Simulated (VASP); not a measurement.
# MgMoH4 (P4/mmm) in VASP: relaxation of shape and atoms at fixed volume with PBE

Aim: the relaxation of shape and atoms at fixed volume of MgMoH4 with PBE.

Program: VASP 6.6.1. These are calculated values, not measurements. Logs are shortened: lines on timing, memory, paths and dates and some standing lists are left out, and cuts for length are marked.

### 1 The cell of the first run

Symmetry: P4/mmm, No. 123, tetragonal system. The conventional cell has a = 3.147 Å, b = 3.147 Å, c = 4.499 Å, α = 90.00°, β = 90.00°, γ = 90.00°. Within 2.7 Å of Mg (site symmetry 4/mmm) lie 8 H at 2.00 Å. Within 2.5 Å of H (site symmetry 2mm) lie 2 Mo at 1.87 Å and 2 Mg at 2.00 Å and 6 H at 2.02 to 2.47 Å. Mo (site symmetry 4/mmm) has 8 H at 1.87 Å within 2.5 Å.

### 2 Relaxation of shape and atoms at fixed volume, PBE (7.43 Å³/atom)

INCAR reads:

```
SYSTEM = MgMoH4
ALGO     = Normal         ! electronic algorithm
EDIFF    = 1E-6           ! SCF threshold, eV
EDIFFG   = -0.01          ! ionic threshold
ENCUT    = 600            ! plane-wave cutoff, eV
GGA      = PE             ! functional
IBRION   = 2              ! ionic algorithm
ISIF     = 4              ! what is computed and relaxed
ISMEAR   = 0              ! smearing method
LASPH    = .TRUE.         ! aspherical terms in the spheres
LCHARG   = .FALSE.        ! write CHGCAR
LREAL    = .FALSE.        ! projectors in reciprocal space
LWAVE    = .FALSE.        ! write WAVECAR
NELM     = 80             ! most SCF steps
NSW      = 50             ! ionic steps
PREC     = Accurate       ! precision mode
SIGMA    = 0.1            ! smearing width, eV
```

KPOINTS reads:

```
k-points
0
G
  12 12 8
  0 0 0
```

POSCAR reads:

```
MgMoH4
1.0
    3.1474105522      0.0000000000      0.0000000000
    0.0000000000      3.1474105522      0.0000000000
    0.0000000000      0.0000000000      4.4985047801
Mg H Mo
1 4 1
Direct
    0.5000000000      0.5000000000      0.5000000000
    0.5000000000      0.0000000000      0.2250372449
    0.0000000000      0.5000000000      0.7749627551
    0.5000000000      0.0000000000      0.7749627551
    0.0000000000      0.5000000000      0.2250372449
    0.0000000000      0.0000000000      0.0000000000
```

Potentials or basis: VASP PAW PBE potentials, release 64 (Mg, H, Mo_sv).

Run with:

```sh
$ cat potpaw_PBE.64/Mg/POTCAR potpaw_PBE.64/H/POTCAR potpaw_PBE.64/Mo_sv/POTCAR > POTCAR
$ mpirun -np 1 vasp_std > vasp.out
```

OUTCAR:

```text
SYSTEM = MgMoH4
   EDIFF = 1E-6
   EDIFFG = -0.01
   ENCUT = 600
   GGA = PE
   IBRION = 2
   ISIF = 4
   ISMEAR = 0
   LASPH = .TRUE.
   LREAL = .FALSE.
   NELM = 80
   NSW = 50
   PREC = Accurate

 ion  position               nearest neighbor table
   1  0.500  0.500  0.500-   2 2.00   3 2.00   4 2.00   5 2.00   2 2.00   4 2.00   3 2.00   5 2.00
                             6 3.16   6 3.16   6 3.16   6 3.16   6 3.16   6 3.16   6 3.16   6 3.16
   2  0.500  0.000  0.225-   6 1.87   6 1.87   1 2.00   1 2.00
   3  0.000  0.500  0.775-   6 1.87   6 1.87   1 2.00   1 2.00
   4  0.500  0.000  0.775-   6 1.87   6 1.87   1 2.00   1 2.00
   5  0.000  0.500  0.225-   6 1.87   6 1.87   1 2.00   1 2.00
   6  0.000  0.000  0.000-   2 1.87   3 1.87   4 1.87   5 1.87   3 1.87   5 1.87   2 1.87   4 1.87
                             1 3.16   1 3.16   1 3.16   1 3.16   1 3.16   1 3.16   1 3.16   1 3.16

  LATTYP: Found a simple tetragonal cell.
 ALAT       =     3.1474105522
 C/A-ratio  =     1.4292716840

  Lattice vectors:

 A1 = (   3.1474105522,   0.0000000000,   0.0000000000)
 A2 = (   0.0000000000,   3.1474105522,   0.0000000000)
 A3 = (   0.0000000000,   0.0000000000,   4.4985047801)

Analysis of symmetry for initial positions (statically):
=====================================================================
 Subroutine PRICEL returns:
 Original cell was already a primitive cell.

 Routine SETGRP: Setting up the symmetry group for a
 simple tetragonal supercell.

 Subroutine GETGRP returns: Found 16 space group operations
 (whereof 16 operations were pure point group operations)
 out of a pool of 16 trial point group operations.

The static configuration has the point symmetry D_4h.

Analysis of symmetry for dynamics (positions and initial velocities):
=====================================================================
 Subroutine PRICEL returns:
 Original cell was already a primitive cell.

 Routine SETGRP: Setting up the symmetry group for a
 simple tetragonal supercell.

 Subroutine GETGRP returns: Found 16 space group operations
 (whereof 16 operations were pure point group operations)
 out of a pool of 16 trial point group operations.

The dynamic configuration has the point symmetry D_4h.

 Subroutine INISYM returns: Found 16 space group operations
 (whereof 16 operations are pure point group operations),
 and found     1 'primitive' translations

----------------------------------------------------------------------------------------

                                     Primitive cell

  volume of cell :      44.5631

  direct lattice vectors                    reciprocal lattice vectors
     3.147410552  0.000000000  0.000000000     0.317721499  0.000000000  0.000000000
     0.000000000  3.147410552  0.000000000     0.000000000  0.317721499  0.000000000
     0.000000000  0.000000000  4.498504780     0.000000000  0.000000000  0.222296085

  length of vectors
     3.147410552  3.147410552  4.498504780     0.317721499  0.317721499  0.222296085

  position of ions in fractional coordinates (direct lattice)
     0.500000000  0.500000000  0.500000000
     0.500000000  0.000000000  0.225037245
     0.000000000  0.500000000  0.774962755
     0.500000000  0.000000000  0.774962755
     0.000000000  0.500000000  0.225037245
     0.000000000  0.000000000  0.000000000

  ion indices of the primitive-cell ions
   primitive index   ion index
                 1           1
                 2           2
                 3           3
                 4           4
                 5           5
                 6           6

----------------------------------------------------------------------------------------

 KPOINTS: k-points

Automatic generation of k-mesh.
 Grid dimensions read from file:
 generate k-points for:   12   12    8

 Generating k-lattice:

  Cartesian coordinates                     Fractional coordinates (reciprocal lattice)
     0.026476792  0.000000000  0.000000000     0.083333333  0.000000000  0.000000000
     0.000000000  0.026476792  0.000000000     0.000000000  0.083333333  0.000000000
     0.000000000  0.000000000  0.027787011     0.000000000  0.000000000  0.125000000

  Length of vectors
     0.026476792  0.026476792  0.027787011

  Shift w.r.t. Gamma in fractional coordinates (k-lattice)
     0.000000000  0.000000000  0.000000000

 Subroutine IBZKPT returns following result:
 ===========================================

 Found    140 irreducible k-points:

 Following reciprocal coordinates:
            Coordinates               Weight
  0.000000  0.000000  0.000000      1.000000
  0.083333  0.000000  0.000000      4.000000
  0.166667  0.000000  0.000000      4.000000
  0.250000  0.000000  0.000000      4.000000
  0.333333  0.000000  0.000000      4.000000
  0.416667  0.000000  0.000000      4.000000
[... 16 lines left out ...]
  0.333333  0.333333  0.000000      4.000000
  0.416667  0.333333  0.000000      8.000000
 [... further k-points ...]
   k-points           NKPTS =    140   k-points in BZ     NKDIM =    140   number of bands    NBANDS=     14
   number of dos      NEDOS =    301   number of ions     NIONS =      6
   total plane-waves  NPLWV =  28224
   dimension x,y,z NGX =    28 NGY =   28 NGZ =   36
   dimension x,y,z NGXF=    56 NGYF=   56 NGZF=   72
   ions per type =               1   4   1
   NGX,Y,Z   is equivalent  to a cutoff of  14.79, 14.79, 13.30 a.u.
   NGXF,Y,Z  is equivalent  to a cutoff of  29.58, 29.58, 26.61 a.u.
 SYSTEM =  MgMoH4
   PREC   = accura    normal or accurate (medium, high low for compatibility)
   ISTART =      0    job   : 0-new  1-cont  2-samecut
   ICHARG =      2    charge: 1-file 2-atom 10-const
   ISPIN  =      1    spin polarized calculation?
   LNONCOLLINEAR =      F non collinear calculations
   LSORBIT =      F    spin-orbit coupling
   LASPH  =      T    aspherical Exc in radial PAW
   ENCUT  =  600.0 eV  44.10 Ry    6.64 a.u.   6.29  6.29  8.98*2*pi/ulx,y,z
   NELM   =     80;   NELMIN=  2; NELMDL= -5     # of ELM steps
   EDIFF  = 0.1E-05   stopping-criterion for ELM
   LREAL  =      F    real-space projection
   EDIFFG = -.1E-01   stopping-criterion for IOM
   NSW    =     50    number of steps for IOM
   IBRION =      2    ionic relax: 0-MD 1-quasi-New 2-CG
   NFREE  =      1    steps in history (QN), initial steepest desc. (CG)
   ISIF   =      4    stress and relaxation
   ISYM   =      2    0-nonsym 1-usesym 2-fastsym
   POTIM  = 0.5000    time-step for ionic-motion
   TEBEG  =    0.0;   TEEND  =   0.0 temperature during run
   PSTRESS=    0.0 pullay stress
   NELECT =      20.0000    total number of electrons
   NUPDOWN=      -1.0000    fix difference up-down
   EMIN   =  10.00;   EMAX   =-10.00  energy-range for DOS
   EFERMI =   0.00;   METHOD = LEGACY
   ISMEAR =     0;   SIGMA  =   0.10  broadening in eV -4-tet -1-fermi 0-gaus
   EFERMI_NEDOS =   21; number of points for ismear=-14 and -15
   IALGO  =     38    algorithm
   IMIX   =      4    mixing-type and parameters
     AMIX     =   0.40;   BMIX     =  1.00
     AMIX_MAG =   1.60;   BMIX_MAG =  1.00
  volume/ion in A,a.u.               =       7.43        50.12
  Fermi-wavevector in a.u.,A,eV,Ry     =   1.253410  2.368602 21.375252  1.571037
  Thomas-Fermi vector in A             =   2.387264
   LORBIT       =      0    0 simple, 1 ext, 2 COOP (PROOUT), +10 PAW based schemes
   GGA     = PE    functional components
   LHFCALC =     F    Hartree Fock is set to
   AEXX    =    0.0000 exact exchange contribution
   IVDW    =     0    specifies the selected vdW correction
   LEPSILON=     F    determine dielectric tensor
   LRPA    =     F    only Hartree local field effects (RPA)
 conjugate gradient relaxation of ions
 non-spin polarized calculation
 Gauss-broadening in eV      SIGMA  =   0.10
  energy-cutoff  :      600.00
  volume of cell :       44.56
 maximum number of plane-waves:      1510
 NGX is ok and might be reduce to    28

--------------------------------------- Ionic step        1  -------------------------------------------

 number of electron      20.0000006 magnetization

 Free energy of the ion-electron system (eV)
  ---------------------------------------------------
  ext. energy  EPLUGINS =         0.00000000
  ---------------------------------------------------
  free energy    TOTEN  =       -26.16607403 eV

  energy without entropy =      -26.15442157  energy(sigma->0) =      -26.16024780

------------------------ aborting loop because EDIFF is reached ----------------------------------------

  FORCE on cell =-STRESS in cart. coord.  units (eV):
  Direction    XX          YY          ZZ          XY          YZ          ZX
  --------------------------------------------------------------------------------------
  -------------------------------------------------------------------------------------
  Total        1.1554807      1.1554807      1.0059703      0.0000000     -0.0000000      0.0000000
  in kB       41.5430425     41.5430425     36.1676909      0.0000000     -0.0000000      0.0000000
  external PRESSURE =      39.7512586 kB  Pullay stress =       0.0000000 kB
[... 65 lines left out ...]
  energy  without entropy=      -26.1555761197  energy(sigma->0) =      -26.16139352

--------------------------------------- Ionic step        3  -------------------------------------------

 number of electron      20.0000004 magnetization

 Free energy of the ion-electron system (eV)
  ---------------------------------------------------
  ext. energy  EPLUGINS =         0.00000000
  ---------------------------------------------------
  free energy    TOTEN  =       -26.16813681 eV

  energy without entropy =      -26.15654450  energy(sigma->0) =      -26.16234066

 E-fermi :   6.7933     XC(G=0): -11.0491

 val. band max:        6.7925049545   @ k =   0.0833   0.0833   0.1250
 cond. band min:       6.7936608586   @ k =   0.4167   0.0000   0.2500
 fundamental gap:      0.0011559042
 Fermi energy:         6.7932566014

 k-point     1 :       0.0000    0.0000    0.0000
  band No.  band energies     occupation
      1     -54.1876      2.00000
      2     -28.2694      2.00000
      3     -28.2404      2.00000
      4     -28.2404      2.00000
      5      -4.3519      2.00000
      6       0.1335      2.00000
      7       0.9500      2.00000
      8       3.4082      2.00000
      9       6.5454      1.99954
     10       6.5454      1.99954
     11       6.9380      0.04065
     12       8.0295      0.00000
     13      10.9323      0.00000
     14      11.3252      0.00000
[... 375 lines left out ...]
 k-point    24 :       0.4167    0.3333    0.0000
  band No.  band energies     occupation
      1     -54.1483      2.00000
      2     -28.5137      2.00000
      3     -28.4524      2.00000
      4     -28.1923      2.00000
      5      -0.4200      2.00000
      6       0.6591      2.00000
      7       0.7709      2.00000
      8       1.2843      2.00000
      9       3.6989      2.00000
     10       5.4453      2.00000
     11       8.4298      0.00000
     12      10.7746      0.00000
     13      11.0924      0.00000
     14      12.3939      0.00000

 [... further k-points ...]

------------------------ aborting loop because EDIFF is reached ----------------------------------------

  FORCE on cell =-STRESS in cart. coord.  units (eV):
  Direction    XX          YY          ZZ          XY          YZ          ZX
  --------------------------------------------------------------------------------------
  -------------------------------------------------------------------------------------
  Total        1.0015784      1.0015784      0.9807633      0.0000000     -0.0000000      0.0000000
  in kB       36.0097868     36.0097868     35.2614207      0.0000000     -0.0000000      0.0000000
  external PRESSURE =      35.7603314 kB  Pullay stress =       0.0000000 kB
[... 21 lines left out ...]
  FREE ENERGIE OF THE ION-ELECTRON SYSTEM (eV)
  ---------------------------------------------------
  free  energy   TOTEN  =       -26.1681368120 eV

  energy  without entropy=      -26.1565445001  energy(sigma->0) =      -26.16234066

 reached required accuracy - stopping structural energy minimisation
```

It took 1.8 min on 1 thread of Intel Xeon Platinum 8488C (Sapphire Rapids), shared host; peak memory 0.27 GiB.

What came out:

| Property | Result |
| --- | --- |
| Free energy | -26.1681 eV |
| Energy gained by relaxing | 0.3 meV/atom |
| Ionic steps | 3 |
| Pressure after relaxing | 3.6 GPa |
| Band gap on the k mesh | zero (bands 10 and 11 overlap by 0.78 eV) |

The path:
| step | energy change (eV) | largest force (eV/Å) | pressure (GPa) | volume (Å³) |
| --- | --- | --- | --- | --- |
| 1 | 0.0000 | 0.0804 | 3.98 | 44.56 |
| 2 | -0.0011 | 0.0533 | 3.83 | 44.56 |
| 3 | -0.0021 | 0.0012 | 3.58 | 44.56 |

Final structure:
```xyz
6
Lattice="3.1511 0.0000 0.0000 0.0000 3.1511 0.0000 0.0000 0.0000 4.4879" Properties=species:S:1:pos:R:3 pbc="T T T"
Mg    1.5756    1.5756    2.2439
H     1.5756    0.0000    1.0214
H     0.0000    1.5756    3.4665
H     1.5756    0.0000    3.4665
H     0.0000    1.5756    1.0214
Mo    0.0000    0.0000    0.0000
```
